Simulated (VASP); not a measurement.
# HfTaTiMo (P1) in VASP: further runs

Runs on HfTaTiMo. Level: PBE. Tasks: single point.

Everything below comes from runs of VASP 6.6.1. Logs are shortened: lines on timing, memory, paths and dates and some standing lists are left out, and cuts for length are marked.

## 1. The cell of the first run

The typed cell holds 20 atoms: a = 8.552 Å, b = 8.583 Å, c = 7.223 Å, α = 119.71°, β = 102.06°, γ = 113.91°.

## 2. Single point, PBE

INCAR

```
SYSTEM = HfTaTiMo
PREC     = Accurate       ! precision mode
ENCUT    = 500            ! plane-wave cutoff, eV
EDIFF    = 1E-6           ! SCF threshold, eV
ISMEAR   = 0              ! smearing method
SIGMA    = 0.1            ! smearing width, eV
LREAL    = .FALSE.        ! projectors in reciprocal space
LASPH    = .TRUE.         ! aspherical terms in the spheres
NELM     = 120            ! most SCF steps
ALGO     = Normal         ! electronic algorithm
ISIF     = 2              ! what is computed and relaxed
LWAVE    = .FALSE.        ! write WAVECAR
LCHARG   = .TRUE.         ! write CHGCAR
GGA      = PE             ! functional
LELF     = .TRUE.         ! ELF
LVHAR    = .TRUE.       
NBANDS   = 134            ! bands
ISYM     = 0            
GGA_COMPAT= .FALSE.
```

KPOINTS

```
Automatic mesh
0
Gamma
  2 2 2
  0.5 0.5 0.5
```

POSCAR

```
HfTaTiMo
1.0
   -6.9925948085      4.6575133638      1.5957549895
    7.0092583119      4.6867847124     -1.6043071763
   -2.3973022819     -4.6699007738     -4.9618021858
Ti Mo Hf Ta
5 5 5 5
Direct
    0.2543523308      0.7601291660      0.4843313026
    0.3677288373      0.4685719358      0.3241737565
    0.3983074456      0.7944131953      0.2137676074
    0.4668659306      0.1765728926      0.0950821697
    0.8866169336      0.3180220754      0.1918751394
    0.5995089507      0.1922829339      0.7909944446
    0.6552515751      0.5496639274      0.6949277385
    0.7038338986      0.9066387489      0.6072156539
    0.3088263027      0.0982551213      0.4044788207
    0.7999748828      0.6046261530      0.4079866595
    0.1158243649      0.7184385444      0.7975019581
    0.5541272646      0.8480118832      0.8943408764
    0.1813057856      0.3655346814      0.5710237162
    0.7423987206      0.2508385206      0.4987909781
    0.5020783703      0.4908037521      1.0000280302
    0.0490299673      0.3400641009      0.9094803764
    0.1409572758      0.0327781733      0.6903681270
    0.9916805738      1.0008777009      1.0075895031
    0.8405020345      0.9379433536      0.3140297770
    0.9413490413      0.6406035777      0.0890662052
```

Potentials or basis: VASP PAW PBE potentials, release 64 (Ti_sv, Mo_sv, Hf_pv, Ta_pv).

Command:

```sh
cat potpaw_PBE.64/Ti_sv/POTCAR potpaw_PBE.64/Mo_sv/POTCAR potpaw_PBE.64/Hf_pv/POTCAR potpaw_PBE.64/Ta_pv/POTCAR > POTCAR
mpirun -np 1 vasp_std > vasp.out
```

OUTCAR:

```text
SYSTEM = HfTaTiMo
   PREC = Accurate
   ENCUT = 500
   EDIFF = 1E-6
   ISMEAR = 0
   LREAL = .FALSE.
   LASPH = .TRUE.
   NELM = 120
   ISIF = 2
   GGA = PE
   ISYM = 0

 ion  position               nearest neighbor table
   1  0.254  0.760  0.484-   3 2.59  17 2.76   6 2.76  20 2.84   2 2.85  11 2.87   5 2.89  12 2.99
                             9 3.11  16 3.21
   2  0.368  0.469  0.324-   7 2.78   8 2.78   4 2.82   1 2.85  13 2.85  15 2.87  16 2.91  18 3.01
                            12 3.14  10 3.20
   3  0.398  0.794  0.214-   1 2.59   9 2.79   8 2.82  16 2.88  14 2.89  15 2.90  11 3.01  12 3.03
                             6 3.18  19 3.25
   4  0.467  0.177  0.095-  10 2.71   6 2.71   2 2.82  17 2.84  11 2.91  14 2.92  12 2.95  15 3.02
                             9 3.05
   5  0.887  0.318  0.192-  10 2.68   6 2.71  16 2.73   1 2.89  12 2.92  14 2.93  18 2.98  13 3.03
                            20 3.09  11 3.29
   6  0.600  0.192  0.791-   4 2.71   5 2.71   8 2.76   1 2.76  14 2.80   9 2.80  15 2.82  20 2.83
                             3 3.18  16 3.27  12 3.29   7 3.34  17 3.35  10 3.40
   7  0.655  0.550  0.695-  14 2.74  10 2.76   2 2.78  18 2.82  12 2.84  20 2.84   9 2.87  15 2.93
                             8 3.31   6 3.34  11 3.35  19 3.41  13 3.41
   8  0.704  0.907  0.607-  19 2.70   6 2.76  16 2.77   2 2.78  12 2.80   3 2.82  10 2.83  18 2.86
                            17 3.26   7 3.31  14 3.33  15 3.36
   9  0.309  0.098  0.404-  13 2.78   3 2.79   6 2.80   7 2.87  17 2.89  20 2.94  18 2.97   4 3.05
                             1 3.11  14 3.17  15 3.28  11 3.32  19 3.45
  10  0.800  0.605  0.408-   5 2.68   4 2.71  17 2.75   7 2.76   8 2.83  15 2.85  11 2.85  20 2.90
                            19 3.16   2 3.20  14 3.28  18 3.31   6 3.40
  11  0.116  0.718  0.798-  10 2.85   1 2.87  18 2.90   4 2.91  20 3.00  13 3.00   3 3.01  14 3.02
                            17 3.10  12 3.25   5 3.29   9 3.32   7 3.35  16 3.58
  12  0.554  0.848  0.894-   8 2.80   7 2.84   5 2.92   4 2.95  19 2.97   1 2.99   3 3.03  13 3.06
                             2 3.14  18 3.17  11 3.25   6 3.29  14 3.35  15 3.40
  13  0.181  0.366  0.571-  19 2.78   9 2.78   2 2.85  16 2.96  11 3.00  15 3.01   5 3.03  12 3.06
                            18 3.08  17 3.28  14 3.32   7 3.41
  14  0.742  0.251  0.499-   7 2.74   6 2.80   3 2.89  19 2.90   4 2.92   5 2.93  11 3.02  16 3.02
                             9 3.17  20 3.24  10 3.28  13 3.32   8 3.33  12 3.35
  15  0.502  0.491  0.000-  19 2.81   6 2.82  10 2.85   2 2.87   3 2.90  17 2.92   7 2.93  13 3.01
                             4 3.02  20 3.23   9 3.28  16 3.34   8 3.36  12 3.40
  16  0.049  0.340  0.909-   5 2.73   8 2.77  17 2.85   3 2.88  20 2.88   2 2.91  13 2.96  14 3.02
                            18 3.20   1 3.21  19 3.27   6 3.27  15 3.34  11 3.58
  17  0.141  0.033  0.690-  10 2.75   1 2.76  19 2.80   4 2.84  16 2.85   9 2.89  18 2.92  15 2.92
                            11 3.10   8 3.26  13 3.28  20 3.30   6 3.35
  18  0.992  0.001  0.008-   7 2.82   8 2.86  11 2.90  17 2.92  19 2.95   9 2.97   5 2.98   2 3.01
                            13 3.08  12 3.17  16 3.20  10 3.31  20 3.31
  19  0.841  0.938  0.314-   8 2.70  13 2.78  17 2.80  15 2.81  20 2.86  14 2.90  18 2.95  12 2.97
                            10 3.16   3 3.25  16 3.27   7 3.41   9 3.45
  20  0.941  0.641  0.089-   6 2.83   7 2.84   1 2.84  19 2.86  16 2.88  10 2.90   9 2.94  11 3.00
                             5 3.09  15 3.23  14 3.24  17 3.30  18 3.31

IMPORTANT INFORMATION: All symmetrisations will be switched off!
NOSYMM: (Re-)initialisation of all symmetry stuff for point group C_1.

----------------------------------------------------------------------------------------

                                     Primitive cell

  volume of cell :     360.5909

  direct lattice vectors                    reciprocal lattice vectors
    -6.992594808  4.657513364  1.595754990    -0.085267965  0.107114629 -0.059615758
     7.009258312  4.686784712 -1.604307176     0.043422176  0.106828478 -0.121523280
    -2.397302282 -4.669900774 -4.961802186    -0.041462614 -0.000092102 -0.181420266

  length of vectors
     8.551914808  8.583091200  7.223192674     0.149325846  0.167528257  0.186098011

  position of ions in fractional coordinates (direct lattice)
     0.254352331  0.760129166  0.484331303
     0.367728837  0.468571936  0.324173757
     0.398307446  0.794413195  0.213767607
     0.466865931  0.176572893  0.095082170
     0.886616934  0.318022075  0.191875139
     0.599508951  0.192282934  0.790994445
[... 12 lines left out ...]
     0.840502034  0.937943354  0.314029777
     0.941349041  0.640603578  0.089066205

  ion indices of the primitive-cell ions
   primitive index   ion index
                 1           1
                 2           2
                 3           3
                 4           4
                 5           5
                 6           6
[... 12 lines left out ...]
                19          19
                20          20

----------------------------------------------------------------------------------------

 KPOINTS: Automatic mesh

Automatic generation of k-mesh.
 Grid dimensions read from file:
 generate k-points for:    2    2    2

 Generating k-lattice:

  Cartesian coordinates                     Fractional coordinates (reciprocal lattice)
    -0.042633983  0.053557314 -0.029807879     0.500000000  0.000000000  0.000000000
     0.021711088  0.053414239 -0.060761640     0.000000000  0.500000000 -0.000000000
    -0.020731307 -0.000046051 -0.090710133     0.000000000 -0.000000000  0.500000000

  Length of vectors
     0.074662923  0.083764128  0.093049006

  Shift w.r.t. Gamma in fractional coordinates (k-lattice)
     0.500000000  0.500000000  0.500000000

 Subroutine IBZKPT returns following result:
 ===========================================

 Found      4 irreducible k-points:

 Following reciprocal coordinates:
            Coordinates               Weight
  0.250000  0.250000  0.250000      2.000000
 -0.250000  0.250000  0.250000      2.000000
  0.250000 -0.250000  0.250000      2.000000
 -0.250000 -0.250000  0.250000      2.000000
   k-points           NKPTS =      4   k-points in BZ     NKDIM =      4   number of bands    NBANDS=    134
   number of dos      NEDOS =    301   number of ions     NIONS =     20
   total plane-waves  NPLWV = 221184
   dimension x,y,z NGX =    64 NGY =   64 NGZ =   54
   dimension x,y,z NGXF=   128 NGYF=  128 NGZF=  108
   ions per type =               5   5   5   5
   NGX,Y,Z   is equivalent  to a cutoff of  12.44, 12.40, 12.43 a.u.
   NGXF,Y,Z  is equivalent  to a cutoff of  24.88, 24.79, 24.86 a.u.
 SYSTEM =  HfTaTiMo
   PREC   = accura    normal or accurate (medium, high low for compatibility)
   ISTART =      0    job   : 0-new  1-cont  2-samecut
   ICHARG =      2    charge: 1-file 2-atom 10-const
   ISPIN  =      1    spin polarized calculation?
   LNONCOLLINEAR =      F non collinear calculations
   LSORBIT =      F    spin-orbit coupling
   LASPH  =      T    aspherical Exc in radial PAW
   ENCUT  =  500.0 eV  36.75 Ry    6.06 a.u.  15.59 15.65 13.17*2*pi/ulx,y,z
   NELM   =    120;   NELMIN=  2; NELMDL= -5     # of ELM steps
   EDIFF  = 0.1E-05   stopping-criterion for ELM
   LREAL  =      F    real-space projection
   EDIFFG = 0.1E-04   stopping-criterion for IOM
   NSW    =      0    number of steps for IOM
   IBRION =     -1    ionic relax: 0-MD 1-quasi-New 2-CG
   NFREE  =      0    steps in history (QN), initial steepest desc. (CG)
   ISIF   =      2    stress and relaxation
   ISYM   =      0    0-nonsym 1-usesym 2-fastsym
   POTIM  = 0.5000    time-step for ionic-motion
   TEBEG  =    0.0;   TEEND  =   0.0 temperature during run
   PSTRESS=    0.0 pullay stress
   NELECT =     235.0000    total number of electrons
   NUPDOWN=      -1.0000    fix difference up-down
   EMIN   =  10.00;   EMAX   =-10.00  energy-range for DOS
   EFERMI =   0.00;   METHOD = LEGACY
   ISMEAR =     0;   SIGMA  =   0.10  broadening in eV -4-tet -1-fermi 0-gaus
   EFERMI_NEDOS =   21; number of points for ismear=-14 and -15
   IALGO  =     38    algorithm
   IMIX   =      4    mixing-type and parameters
     AMIX     =   0.40;   BMIX     =  1.00
     AMIX_MAG =   1.60;   BMIX_MAG =  1.00
  volume/ion in A,a.u.               =      18.03       121.67
  Fermi-wavevector in a.u.,A,eV,Ry     =   1.419360  2.682201 27.410058  2.014582
  Thomas-Fermi vector in A             =   2.540389
   LORBIT       =      0    0 simple, 1 ext, 2 COOP (PROOUT), +10 PAW based schemes
   GGA     = PE    functional components
   LHFCALC =     F    Hartree Fock is set to
   AEXX    =    0.0000 exact exchange contribution
   IVDW    =     0    specifies the selected vdW correction
   LEPSILON=     F    determine dielectric tensor
   LRPA    =     F    only Hartree local field effects (RPA)
 non-spin polarized calculation
 Gauss-broadening in eV      SIGMA  =   0.10
  energy-cutoff  :      500.00
  volume of cell :      360.59
 maximum number of plane-waves:      9159
 NGX is ok and might be reduce to    64
   NGX = 31   NGY = 31   NGZ = 27

 number of electron     235.0000006 magnetization

 Free energy of the ion-electron system (eV)
  ---------------------------------------------------
  ext. energy  EPLUGINS =         0.00000000
  ---------------------------------------------------
  free energy    TOTEN  =      -202.21802059 eV

  energy without entropy =     -202.11504349  energy(sigma->0) =     -202.16653204

 E-fermi :   7.3938     XC(G=0): -12.2030

 val. band max:        7.3901614416   @ k =   0.2500  -0.2500   0.2500
 cond. band min:       7.3954329374   @ k =  -0.2500  -0.2500   0.2500
 fundamental gap:      0.0052714958
 Fermi energy:         7.3937777956

 k-point     1 :       0.2500    0.2500    0.2500
  band No.  band energies     occupation
      1     -53.0072      2.00000
      2     -52.9042      2.00000
      3     -52.8689      2.00000
      4     -52.8090      2.00000
      5     -52.8042      2.00000
      6     -49.0363      2.00000
[... 121 lines left out ...]
    128       8.3461      0.00000
    129       8.8341      0.00000

 k-point     2 :      -0.2500    0.2500    0.2500
  band No.  band energies     occupation
      1     -53.0072      2.00000
      2     -52.9042      2.00000
      3     -52.8689      2.00000
      4     -52.8090      2.00000
      5     -52.8042      2.00000
      6     -49.0363      2.00000
[... 385 lines left out ...]
    128       8.1760      0.00000
    129       8.3222      0.00000
 [bands above 129 left out]

------------------------ aborting loop because EDIFF is reached ----------------------------------------

  FORCE on cell =-STRESS in cart. coord.  units (eV):
  Direction    XX          YY          ZZ          XY          YZ          ZX
  --------------------------------------------------------------------------------------
  -------------------------------------------------------------------------------------
  Total       -0.4797160     -0.4606076     -0.4111068      0.0177760     -0.0680558      0.0924172
  in kB       -2.1314736     -2.0465715     -1.8266296      0.0789821     -0.3023856      0.4106281
  external PRESSURE =      -2.0015583 kB  Pullay stress =       0.0000000 kB

 VOLUME and BASIS-vectors are now :
 -----------------------------------------------------------------------------
  energy-cutoff  :      500.00
  volume of cell :      360.59
      direct lattice vectors                 reciprocal lattice vectors
    -6.992594808  4.657513364  1.595754990    -0.085267965  0.107114629 -0.059615758
     7.009258312  4.686784712 -1.604307176     0.043422176  0.106828478 -0.121523280
    -2.397302282 -4.669900774 -4.961802186    -0.041462614 -0.000092102 -0.181420266

 POSITION                                       TOTAL-FORCE (eV/Angst)
 -----------------------------------------------------------------------------------
      2.38827      2.48543     -3.21675        -0.014900     -0.021178     -0.003141
     -0.06418      2.39494     -1.77341        -0.004266     -0.002514      0.016326
      2.27058      4.58009     -1.69955        -0.000181      0.015406      0.014599
     -2.25490      2.55797     -0.01005         0.013734     -0.014802      0.018872
     -4.43064      4.72389     -0.04743        -0.027045      0.001958     -0.014103
     -4.74062     -0.00046     -3.27657         0.006710      0.006284     -0.009022
[... 12 lines left out ...]
     -0.05583      6.84410     -1.72167         0.020124     -0.018395      0.002456
     -2.30584      6.97079      0.03251         0.011079      0.006291     -0.001531
 -----------------------------------------------------------------------------------
    total drift:                                0.000617      0.000444     -0.000474

  FREE ENERGIE OF THE ION-ELECTRON SYSTEM (eV)
  ---------------------------------------------------
  free  energy   TOTEN  =      -202.2180205931 eV

  energy  without entropy=     -202.1150434917  energy(sigma->0) =     -202.16653204
```

Run time: 7 min. Hardware: 1 thread of Intel Xeon 6975P-C (Granite Rapids), shared host; peak memory 0.57 GiB.

Results:

| Quantity | Value |
| --- | --- |
| Free energy | -202.2180 eV |
| Pressure | -0.2 GPa |
| Largest force | 0.032 eV/Å |
| Band gap on the k mesh | zero (an odd number of electrons rules out a gap without spin polarisation) |

Forces in eV/Å, atoms in the order of the input:
```
Ti  -0.015 -0.021 -0.003
Ti  -0.004 -0.003  0.016
Ti   0.000  0.015  0.015
Ti   0.014 -0.015  0.019
Ti  -0.027  0.002 -0.014
Mo   0.007  0.006 -0.009
Mo  -0.005 -0.019  0.004
Mo   0.015 -0.022 -0.018
Mo   0.020  0.004  0.004
Mo  -0.013  0.002  0.014
Hf   0.010 -0.004 -0.018
Hf  -0.022  0.013  0.012
Hf   0.013 -0.007 -0.002
Hf  -0.001  0.002 -0.014
Hf  -0.014  0.023 -0.004
Ta   0.014  0.018  0.016
Ta  -0.010  0.013 -0.008
Ta  -0.012  0.004 -0.013
Ta   0.020 -0.018  0.002
Ta   0.011  0.006 -0.002
```

Caveat: the k points lie up to 0.47 Å⁻¹ apart, too coarse for converged energies and pressures of a metal; spin-orbit coupling is left out, which moves the levels of the heavy elements.

(Continued in part 2 of 2.)

The gap in the log of VASP goes by the Fermi energy; the results here count the filled bands.